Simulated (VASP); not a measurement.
# Cs2Au (P-3m1) in VASP: further runs

Runs on Cs2Au. Level: PBE. Tasks: single point.

Program: VASP 6.6.1. These are calculated values, not measurements. Logs are shortened: lines on timing, memory, paths and dates and some standing lists are left out, and cuts for length are marked.

### Step 1. The cell of the first run

Symmetry: P-3m1, No. 164, trigonal system. Conventional cell: a = 5.262 Å, b = 5.262 Å, c = 8.811 Å, α = 90.00°, β = 90.00°, γ = 120.00°. Cs (site symmetry 3m) has 3 Au at 3.63 Å within 4.8 Å. Au (site symmetry -3m) has 6 Cs at 3.63 Å within 4.8 Å.

The cell was generated, and may not be a known phase.

### Step 2. Single point, PBE

Contents of INCAR:

```
SYSTEM = Cs2Au
  ALGO = Fast
  EDIFF = 1E-6
  ENCUT = 520
  GGA = PE
  ISIF = 2
  ISMEAR = 0
  LASPH = .TRUE.
  LCHARG = .FALSE.
  LREAL = .FALSE.
  LWAVE = .FALSE.
  NBANDS = 22
  NELM = 100
  PREC = Accurate
  SIGMA = 0.1
```

Contents of KPOINTS:

```
k-points
0
G
  12 12 6
  0 0 0
```

Contents of POSCAR:

```
Cs2Au
1.0
    5.2622020403      0.0000000000      0.0000000000
   -2.6311010201      4.5572006467      0.0000000000
    0.0000000000      0.0000000000      8.8109846352
Cs Au
2 1
Direct
    0.3333333333      0.6666666667      0.2260647949
    0.6666666667      0.3333333333      0.7739352051
    0.0000000000      0.0000000000      0.0000000000
```

Potentials or basis: VASP PAW PBE potentials, release 64 (Cs_sv, Au).

Command:

```sh
$ cat potpaw_PBE.64/Cs_sv/POTCAR potpaw_PBE.64/Au/POTCAR > POTCAR
$ mpirun -np 1 vasp_std > vasp.out
```

OUTCAR:

```text
SYSTEM = Cs2Au
   EDIFF = 1E-6
   ENCUT = 520
   GGA = PE
   ISIF = 2
   ISMEAR = 0
   LASPH = .TRUE.
   LREAL = .FALSE.
   NELM = 100
   PREC = Accurate

 ion  position               nearest neighbor table
   1  0.333  0.667  0.226-
   2  0.667  0.333  0.774-
   3  0.000  0.000  0.000-

  LATTYP: Found a hexagonal cell.
 ALAT       =     5.2622020403
 C/A-ratio  =     1.6743911708

  Lattice vectors:

 A1 = (   5.2622020403,   0.0000000000,   0.0000000000)
 A2 = (  -2.6311010201,   4.5572006467,   0.0000000000)
 A3 = (   0.0000000000,   0.0000000000,   8.8109846352)

Analysis of symmetry for initial positions (statically):
=====================================================================
 Subroutine PRICEL returns:
 Original cell was already a primitive cell.

 Routine SETGRP: Setting up the symmetry group for a
 hexagonal supercell.

 Subroutine GETGRP returns: Found 12 space group operations
 (whereof 12 operations were pure point group operations)
 out of a pool of 24 trial point group operations.

The static configuration has the point symmetry D_3d.

Analysis of symmetry for dynamics (positions and initial velocities):
=====================================================================
 Subroutine PRICEL returns:
 Original cell was already a primitive cell.

 Routine SETGRP: Setting up the symmetry group for a
 hexagonal supercell.

 Subroutine GETGRP returns: Found 12 space group operations
 (whereof 12 operations were pure point group operations)
 out of a pool of 24 trial point group operations.

The dynamic configuration has the point symmetry D_3d.

 Subroutine INISYM returns: Found 12 space group operations
 (whereof 12 operations are pure point group operations),
 and found     1 'primitive' translations

----------------------------------------------------------------------------------------

                                     Primitive cell

  volume of cell :     211.2954

  direct lattice vectors                    reciprocal lattice vectors
     5.262202040  0.000000000  0.000000000     0.190034513  0.109716477  0.000000000
    -2.631101020  4.557200647  0.000000000     0.000000000  0.219432954  0.000000000
     0.000000000  0.000000000  8.810984635     0.000000000  0.000000000  0.113494693

  length of vectors
     5.262202040  5.262202040  8.810984635     0.219432954  0.219432954  0.113494693

  position of ions in fractional coordinates (direct lattice)
     0.333333333  0.666666667  0.226064795
     0.666666667  0.333333333  0.773935205
     0.000000000  0.000000000  0.000000000

  ion indices of the primitive-cell ions
   primitive index   ion index
                 1           1
                 2           2
                 3           3

----------------------------------------------------------------------------------------

 KPOINTS: k-points

Automatic generation of k-mesh.
 Grid dimensions read from file:
 generate k-points for:   12   12    6

 Generating k-lattice:

  Cartesian coordinates                     Fractional coordinates (reciprocal lattice)
     0.015836209  0.009143040  0.000000000     0.083333333  0.000000000  0.000000000
     0.000000000  0.018286080  0.000000000     0.000000000  0.083333333  0.000000000
     0.000000000  0.000000000  0.018915782     0.000000000  0.000000000  0.166666667

  Length of vectors
     0.018286080  0.018286080  0.018915782

  Shift w.r.t. Gamma in fractional coordinates (k-lattice)
     0.000000000  0.000000000  0.000000000

 Subroutine IBZKPT returns following result:
 ===========================================

 Found    100 irreducible k-points:

 Following reciprocal coordinates:
            Coordinates               Weight
  0.000000  0.000000  0.000000      1.000000
  0.083333  0.000000  0.000000      6.000000
  0.166667  0.000000  0.000000      6.000000
  0.250000  0.000000  0.000000      6.000000
  0.333333  0.000000  0.000000      6.000000
  0.416667  0.000000  0.000000      6.000000
[... 16 lines left out ...]
  0.166667  0.000000  0.166667      6.000000
  0.000000  0.166667  0.166667      6.000000
 [... further k-points ...]
   k-points           NKPTS =    100   k-points in BZ     NKDIM =    100   number of bands    NBANDS=     22
   number of dos      NEDOS =    301   number of ions     NIONS =      3
   total plane-waves  NPLWV = 112000
   dimension x,y,z NGX =    40 NGY =   40 NGZ =   70
   dimension x,y,z NGXF=    80 NGYF=   80 NGZF=  140
   ions per type =               2   1
   NGX,Y,Z   is equivalent  to a cutoff of  12.64, 12.64, 13.21 a.u.
   NGXF,Y,Z  is equivalent  to a cutoff of  25.27, 25.27, 26.42 a.u.
 SYSTEM =  Cs2Au
   PREC   = accura    normal or accurate (medium, high low for compatibility)
   ISTART =      0    job   : 0-new  1-cont  2-samecut
   ICHARG =      2    charge: 1-file 2-atom 10-const
   ISPIN  =      1    spin polarized calculation?
   LNONCOLLINEAR =      F non collinear calculations
   LSORBIT =      F    spin-orbit coupling
   LASPH  =      T    aspherical Exc in radial PAW
   ENCUT  =  520.0 eV  38.22 Ry    6.18 a.u.   9.78  9.78 16.38*2*pi/ulx,y,z
   NELM   =    100;   NELMIN=  2; NELMDL= -5     # of ELM steps
   EDIFF  = 0.1E-05   stopping-criterion for ELM
   LREAL  =      F    real-space projection
   EDIFFG = 0.1E-04   stopping-criterion for IOM
   NSW    =      0    number of steps for IOM
   IBRION =     -1    ionic relax: 0-MD 1-quasi-New 2-CG
   NFREE  =      0    steps in history (QN), initial steepest desc. (CG)
   ISIF   =      2    stress and relaxation
   ISYM   =      2    0-nonsym 1-usesym 2-fastsym
   POTIM  = 0.5000    time-step for ionic-motion
   TEBEG  =    0.0;   TEEND  =   0.0 temperature during run
   PSTRESS=    0.0 pullay stress
   NELECT =      29.0000    total number of electrons
   NUPDOWN=      -1.0000    fix difference up-down
   EMIN   =  10.00;   EMAX   =-10.00  energy-range for DOS
   EFERMI =   0.00;   METHOD = LEGACY
   ISMEAR =     0;   SIGMA  =   0.10  broadening in eV -4-tet -1-fermi 0-gaus
   EFERMI_NEDOS =   21; number of points for ismear=-14 and -15
   IALGO  =     68    algorithm
   IMIX   =      4    mixing-type and parameters
     AMIX     =   0.40;   BMIX     =  1.00
     AMIX_MAG =   1.60;   BMIX_MAG =  1.00
  volume/ion in A,a.u.               =      70.43       475.30
  Fermi-wavevector in a.u.,A,eV,Ry     =   0.844457  1.595792  9.702415  0.713107
  Thomas-Fermi vector in A             =   1.959488
   LORBIT       =      0    0 simple, 1 ext, 2 COOP (PROOUT), +10 PAW based schemes
   GGA     = PE    functional components
   LHFCALC =     F    Hartree Fock is set to
   AEXX    =    0.0000 exact exchange contribution
   IVDW    =     0    specifies the selected vdW correction
   LEPSILON=     F    determine dielectric tensor
   LRPA    =     F    only Hartree local field effects (RPA)
 non-spin polarized calculation
 RMM-DIIS sequential band-by-band and
 Gauss-broadening in eV      SIGMA  =   0.10
  energy-cutoff  :      520.00
  volume of cell :      211.30
 maximum number of plane-waves:      5714
   NGX = 19   NGY = 19   NGZ = 33

 number of electron      29.0000001 magnetization

 Free energy of the ion-electron system (eV)
  ---------------------------------------------------
  ext. energy  EPLUGINS =         0.00000000
  ---------------------------------------------------
  free energy    TOTEN  =        -5.61952708 eV

  energy without entropy =       -5.60393172  energy(sigma->0) =       -5.61172940

 E-fermi :   1.3226     XC(G=0):  -6.2954

 val. band max:        1.3072335194   @ k =   0.0833   0.0000   0.0000
 cond. band min:       1.3250211560   @ k =   0.0000   0.0000   0.0000
 fundamental gap:      0.0177876367
 Fermi energy:         1.3225874915

 k-point     1 :       0.0000    0.0000    0.0000
  band No.  band energies     occupation
      1     -22.0252      2.00000
      2     -22.0122      2.00000
      3      -9.0209      2.00000
      4      -8.8153      2.00000
      5      -8.8153      2.00000
      6      -8.7760      2.00000
[... 14 lines left out ...]
     21       4.7346      0.00000
     22       5.2134      0.00000

 k-point     2 :       0.0833    0.0000    0.0000
  band No.  band energies     occupation
      1     -22.0245      2.00000
      2     -22.0120      2.00000
      3      -9.0157      2.00000
      4      -8.8269      2.00000
      5      -8.8175      2.00000
      6      -8.7813      2.00000
[... 14 lines left out ...]
     21       4.7807      0.00000
     22       4.8243      0.00000

 k-point     3 :       0.1667    0.0000    0.0000
  band No.  band energies     occupation
      1     -22.0225      2.00000
      2     -22.0113      2.00000
      3      -9.0017      2.00000
      4      -8.8557      2.00000
      5      -8.8236      2.00000
      6      -8.8160      2.00000
[... 14 lines left out ...]
     21       4.6218      0.00000
     22       4.7195      0.00000

 k-point     4 :       0.2500    0.0000    0.0000
  band No.  band energies     occupation
      1     -22.0197      2.00000
      2     -22.0104      2.00000
      3      -8.9849      2.00000
      4      -8.8945      2.00000
      5      -8.8547      2.00000
      6      -8.8318      2.00000
[... 14 lines left out ...]
     21       4.6917      0.00000
     22       4.7860      0.00000

 k-point     5 :       0.3333    0.0000    0.0000
  band No.  band energies     occupation
      1     -22.0167      2.00000
      2     -22.0097      2.00000
      3      -8.9808      2.00000
      4      -8.9285      2.00000
      5      -8.8784      2.00000
      6      -8.8399      2.00000
[... 14 lines left out ...]
     21       4.8846      0.00000
     22       5.0156      0.00000

 k-point     6 :       0.4167    0.0000    0.0000
  band No.  band energies     occupation
      1     -22.0142      2.00000
      2     -22.0096      2.00000
      3      -8.9986      2.00000
      4      -8.9432      2.00000
      5      -8.8778      2.00000
      6      -8.8458      2.00000
[... 14 lines left out ...]
     21       5.1836      0.00000
     22       5.2109      0.00000

 k-point     7 :       0.5000    0.0000    0.0000
  band No.  band energies     occupation
      1     -22.0131      2.00000
      2     -22.0097      2.00000
      3      -9.0086      2.00000
      4      -8.9481      2.00000
      5      -8.8707      2.00000
      6      -8.8480      2.00000
[... 324 lines left out ...]
      6      -8.7871      2.00000
[... 14 lines left out ...]
     21       4.6394      0.00000
     22       5.5239      0.00000

 k-point    21 :       0.0833    0.0000    0.1667
  band No.  band energies     occupation
      1     -22.0241      2.00000
      2     -22.0123      2.00000
      3      -9.0065      2.00000
      4      -8.8280      2.00000
      5      -8.8159      2.00000
      6      -8.7881      2.00000
[... 14 lines left out ...]
     21       4.7018      0.00000
     22       4.9896      0.00000

 k-point    22 :       0.0000    0.0833    0.1667
  band No.  band energies     occupation
      1     -22.0241      2.00000
      2     -22.0123      2.00000
      3      -9.0067      2.00000
      4      -8.8268      2.00000
      5      -8.8169      2.00000
      6      -8.7896      2.00000
[... 14 lines left out ...]
     21       4.6375      0.00000
     22       5.0467      0.00000

 k-point    23 :       0.1667    0.0000    0.1667
  band No.  band energies     occupation
      1     -22.0222      2.00000
      2     -22.0116      2.00000
      3      -8.9940      2.00000
      4      -8.8594      2.00000
      5      -8.8214      2.00000
      6      -8.8152      2.00000
[... 14 lines left out ...]
     21       4.5755      0.00000
     22       4.8909      0.00000

 k-point    24 :       0.0000    0.1667    0.1667
  band No.  band energies     occupation
      1     -22.0222      2.00000
      2     -22.0116      2.00000
      3      -8.9956      2.00000
      4      -8.8552      2.00000
      5      -8.8233      2.00000
      6      -8.8204      2.00000
[... 14 lines left out ...]
     21       4.5948      0.00000
     22       4.8354      0.00000

 [... further k-points ...]

------------------------ aborting loop because EDIFF is reached ----------------------------------------

  FORCE on cell =-STRESS in cart. coord.  units (eV):
  Direction    XX          YY          ZZ          XY          YZ          ZX
  --------------------------------------------------------------------------------------
  -------------------------------------------------------------------------------------
  Total        0.0181257      0.0181257      0.0488716      0.0000000     -0.0000000     -0.0000000
  in kB        0.1374405      0.1374405      0.3705756      0.0000000     -0.0000000     -0.0000000
  external PRESSURE =       0.2151522 kB  Pullay stress =       0.0000000 kB

 VOLUME and BASIS-vectors are now :
 -----------------------------------------------------------------------------
  energy-cutoff  :      520.00
  volume of cell :      211.30
      direct lattice vectors                 reciprocal lattice vectors
     5.262202040  0.000000000  0.000000000     0.190034513  0.109716477  0.000000000
    -2.631101020  4.557200647  0.000000000     0.000000000  0.219432954  0.000000000
     0.000000000  0.000000000  8.810984635     0.000000000  0.000000000  0.113494693

 POSITION                                       TOTAL-FORCE (eV/Angst)
 -----------------------------------------------------------------------------------
     -0.00000      3.03813      1.99185         0.000000     -0.000000      0.007687
      2.63110      1.51907      6.81913        -0.000000      0.000000     -0.007687
      0.00000      0.00000      0.00000        -0.000000      0.000000      0.000000
 -----------------------------------------------------------------------------------
    total drift:                               -0.000000      0.000000      0.000000

  FREE ENERGIE OF THE ION-ELECTRON SYSTEM (eV)
  ---------------------------------------------------
  free  energy   TOTEN  =        -5.6195270802 eV

  energy  without entropy=       -5.6039317165  energy(sigma->0) =       -5.61172940
```

Wall time 3.3 min (1 thread of Intel Xeon 6975P-C (Granite Rapids), shared host); peak memory 0.63 GiB.

What came out:

```
Free energy            : -5.6195 eV
Pressure               : 0.0 GPa
Largest force          : 0.008 eV/Å
Band gap on the k mesh : zero (an odd number of electrons rules out a gap without spin polarisation)
```

Forces in eV/Å, atoms in the order of the input:
```
Cs   0.000  0.000  0.008
Cs   0.000  0.000 -0.008
Au   0.000  0.000  0.000
```

Caveat: spin-orbit coupling is left out, which moves the levels of the heavy elements.

(Part 1 of 2 ends here.)
